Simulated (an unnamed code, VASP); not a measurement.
**FeBi: VASP beside the unnamed code**

The input INCAR:

```
PREC = Accurate ; ENCUT = 690
EDIFF = 1E-6 ; ISMEAR = 0
SIGMA = 0.05 ; LREAL = False
LASPH = True ; NELM = 200
ALGO = Normal ; ISIF = 2
LWAVE = False ; LCHARG = False
ISPIN = 2 ; MAGMOM = 2.93 0
LORBIT = 11 ; LMAXMIX = 4
GGA = PE ; NBANDS = 26
GGA_COMPAT = False
```

The input KPOINTS:

```
regular mesh
0
Gamma
  10 10 10
```

POSCAR

```
FeBi
1.0
    0.0000000000      2.8133204613      2.8133204613
    2.8133204613      0.0000000000      2.8133204613
    2.8133204613      2.8133204613      0.0000000000
Fe Bi
1 1
Direct
    0.5000000000      0.5000000000      0.5000000000
    0.0000000000      0.0000000000      0.0000000000
```

Input for the unnamed code:

```yaml
crystal:
  lattice:
    - [0.0, 2.8133204613, 2.8133204613]
    - [2.8133204613, 0.0, 2.8133204613]
    - [2.8133204613, 2.8133204613, 0.0]
  atoms:
    - { symbol: Fe, position: [0.5, 0.5, 0.5], spin: 2.93 }
    - { symbol: Bi, position: [0.0, 0.0, 0.0] }
basis:
  ecutwfc: 420
  ecutrho_ratio: 4
kpoints:
  mp_grid: { grid: [10, 10, 10] }
hamiltonian:
  xc: pbe
scf:
  occupations: { method: gaussian, width: 0.05 }
output:
  forces: true
  stress: true
  eigenvalues: true
  populations: true
magnetization:
  spin_polarized: true
```

Alike in both runs: task single point; functional PBE; k mesh 10 × 10 × 10; occupations gaussian, width 0.05 eV; collinear spin.

|  | VASP | unnamed code |
| --- | --- | --- |
| version | VASP 6.6.1 | unnamed code |
| potentials or method | VASP PAW PBE potentials, release 64 (Fe_sv, Bi_d) | scalar-relativistic, plane waves, PAW |
| plane-wave cutoff (eV) | 690 | 420 |
| valence electrons in the cell | 31 | 31 |

VASP gave:

```
gap on the k mesh at the Fermi level (eV)                     : none
pressure (GPa)                                                : -1.7
traceless stress, the component that is largest in VASP (GPa) : 0.00
net moment per atom (μB)                                      : 1.33
size of the moment on the site where the two differ most (μB) : 2.52
```

Estimate the unnamed code's values.

gap on the k mesh at the Fermi level (eV): none; pressure (GPa): -1.2; traceless stress, the component that is largest in VASP (GPa): 0.24; net moment per atom (μB): 1.30; size of the moment on the site where the two differ most (μB): 2.69.

Site moments also hang on the region over which each program counts them. A gap of «none» marks a metal or a gap that the smearing closes. With one functional, cell and mesh, what is left measures potentials, basis and numerics. The unnamed code's warnings: stability check not made.

Neither program's run includes spin-orbit coupling.

How long it took:

|  | VASP | unnamed code |
| --- | --- | --- |
| wall time | not given | 157 s |
| run on | 1 core | 2 threads |
| processor | Intel Xeon Platinum 8488C (Sapphire Rapids) | Arm Neoverse V1 |
| launch command | `mpirun -np 1 vasp_std > vasp.out` | `dft run input.yaml --threads 2 --pin off --max-ram 2662MiB --backend cpu --events-out ev --progress --plain --runs-dir out` |

Each time is that of a single run on a host shared with other jobs, which can slow it. A time includes anything else that the run computed. The unnamed code was a development build. These times show the scale of the cost.
